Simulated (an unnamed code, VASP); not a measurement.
## Two plane-wave programs on WS2

```
W S
1.0
     3.14619    0.00028    0.01011
    -1.57291    2.72387   -0.04710
     0.04839   -0.27281   17.96671
W S
1 2
Direct
  0.33332 0.66665 0.00000
  0.66081 0.31572 0.91276
  0.67254 0.35096 0.08724
```

Change from the starting cell: all atoms moved at random, sigma 0.1 Å a component, cell strained at random, sigma 0.03; relaxed back.

Alike in both runs: functional PBEsol; k mesh 12 × 12 × 2; occupations gaussian, width 0.05 eV; no spin polarisation.

The unnamed code relaxed the structure, and its values are those at the end. VASP's run is a single point on that final structure, the one shown.

|  | VASP | unnamed code |
| --- | --- | --- |
| version | VASP 6.6.1 | unnamed code |
| potentials or method | VASP PAW PBE potentials, release 64 (W_sv, S) | scalar-relativistic, plane waves, PAW |
| plane-wave cutoff (eV) | 520 | 420 |
| valence electrons in the cell | 26 | 26 |

|  | VASP | unnamed code | unnamed code less VASP |
| --- | --- | --- | --- |
| gap on the k mesh at the Fermi level (eV) | 1.94 | 1.94 | -0.005 |
| least direct gap on the mesh (eV) | 1.94 | 1.94 | -0.005 |
| rms of the force components (eV/Å) | 0.009 | 0.002 | -0.0074 |

VASP's potentials were made for PBE, not for PBEsol. The functional is the same, so the differences come from potentials, cutoffs and numerics. The unnamed code's warnings: xc potential rough in thin density.

Neither program's run includes spin-orbit coupling.

Time and hardware:

- unnamed code: 187 s of wall time on 1 thread of an Arm Neoverse V2, started by `dft run input.yaml --threads 1 --pin off --max-ram 2560MiB --backend cpu --events-out ev --progress --plain --runs-dir out`.

Each run was timed once on a shared host, so it is rough. The unnamed code's time covers its whole relaxation, of 5 steps. The unnamed code was a development build. These times show the scale of the cost.
